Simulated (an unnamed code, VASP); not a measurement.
**One calculation of Sn2Te3Se, two programs**

```
Sn Te Se
1.0
     2.87556    1.66020    6.12994
    -2.87556    1.66020    6.12994
     0.00000   -3.32041    6.12994
Sn Te Se
2 3 1
Cartesian
  0.0000 0.0000 12.0840
  0.0000 0.0000 6.3058
  0.0000 0.0000 0.0000
  0.0000 0.0000 15.2758
  0.0000 0.0000 3.1141
  0.0000 0.0000 9.1949
```

Alike in both runs: functional PBE; k mesh 6 × 6 × 6; occupations gaussian, width 0.1 eV; no spin polarisation.

The unnamed code relaxed the structure, and its values are those at the end. VASP's run is a single point on that final structure, the one shown.

```csv
,VASP,unnamed code
version,VASP 6.6.1,unnamed code
potentials or method,"VASP PAW PBE potentials, release 64 (Sn_d, Te, Se)","scalar-relativistic, plane waves, PAW"
plane-wave cutoff (eV),520,420
valence electrons in the cell,52,92
```

```csv
,VASP,unnamed code,unnamed code less VASP
gap on the k mesh at the Fermi level (eV),none,none,-
pressure (GPa),-0.1,0.0,+0.04
```

A gap of «none» marks a metal or a gap that the smearing closes. VASP's potentials hold 52 valence electrons a cell and the unnamed code's 92, so a difference there can come from the potentials and not from the codes.

Spin-orbit coupling is off throughout.

Run times:

|  | unnamed code | VASP |
| --- | --- | --- |
| wall time | 88 s | not given |
| run on | 1 thread | 1 core |
| processor | Intel Xeon at 2.7 GHz | Intel Xeon 8259CL |
| launch command | `dft run input.yaml --threads 1 --pin off --max-ram 2560MiB --backend cpu --events-out ev --progress --plain --runs-dir out` | `mpirun -np 1 vasp_std > vasp.out` |

Each run was timed once on a shared host, so it is rough. The unnamed code's time covers its whole relaxation, of 4 steps. The unnamed code was a development build. These times show the scale of the cost.
